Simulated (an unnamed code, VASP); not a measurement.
# Two plane-wave programs on Pt

File INCAR:

```
PREC = Accurate ; ENCUT = 500
EDIFF = 1E-7 ; ISMEAR = -1
SIGMA = 0.1 ; LREAL = False
LASPH = True ; NELM = 120
ALGO = Normal ; ISIF = 3
LWAVE = False ; LCHARG = False
GGA = CA ; IBRION = 2
NSW = 50 ; EDIFFG = -0.02
GGA_COMPAT = False ; NELMIN = 4
```

KPOINTS

```
regular mesh
0
Gamma
  13 13 13
```

The input POSCAR:

```
Pt
1.0
   -1.5842200000      1.5842200000      1.5842200000
    1.5842200000     -1.5842200000      1.5842200000
    1.5842200000      1.5842200000     -1.5842200000
Pt
1
Direct
    0.0000000000      0.0000000000      0.0000000000
```

Input for the unnamed code:

```yaml
crystal:
  lattice:
    - [-1.58422, 1.58422, 1.58422]
    - [1.58422, -1.58422, 1.58422]
    - [1.58422, 1.58422, -1.58422]
  atoms:
    - { symbol: Pt, position: [0.0, 0.0, 0.0] }
basis:
  ecutwfc: 517.016338673772
kpoints:
  mp_grid:
    grid: [13, 13, 13]
hamiltonian:
  xc: lda
  dispersion: none
scf:
  occupations:
    method: fermi_dirac
relax:
  f_tol: 0.02
  max_steps: 30
  cell: {}
```

Alike in both runs: task relaxation of cell and atoms; functional LDA; k mesh 13 × 13 × 13; no spin polarisation.

```csv
,VASP,unnamed code
version,VASP 6.6.1,unnamed code
potentials or method,"VASP PAW LDA potentials, release 64 (Pt), cutoff 500 eV","plane waves, PAW"
occupations,"fermi-dirac, width 0.1 eV",fermi-dirac
valence electrons in the cell,10,18
```

VASP gave:

- relaxed volume (Å³/atom): 14.97
- relaxed length of the cell vector where the two differ most in proportion (Å): 2.689

Problem. Estimate the unnamed code's values.

Solution. Relaxed volume (Å³/atom): 14.93; relaxed length of the cell vector where the two differ most in proportion (Å): 2.687.

LDA's correlation is that of Perdew and Zunger in VASP and of Perdew and Wang (1992) in the unnamed code. VASP's potentials hold 10 valence electrons a cell and the unnamed code's 18, so a difference there can come from the potentials and not from the codes.

Spin-orbit coupling is off throughout.

Run times:

|  | unnamed code | VASP |
| --- | --- | --- |
| wall time | 4.9 s | not given |
| run on | 1 thread | 1 core |
| processor | Arm Neoverse V2 | AMD EPYC 7R13 |
| launch command | not recorded | `mpirun -np 1 vasp_std > vasp.out` |

Each time is that of a single run on a shared host, so it is rough. The unnamed code's time covers its whole relaxation, of 5 steps. The unnamed code was a development build. These times show the scale of the cost.
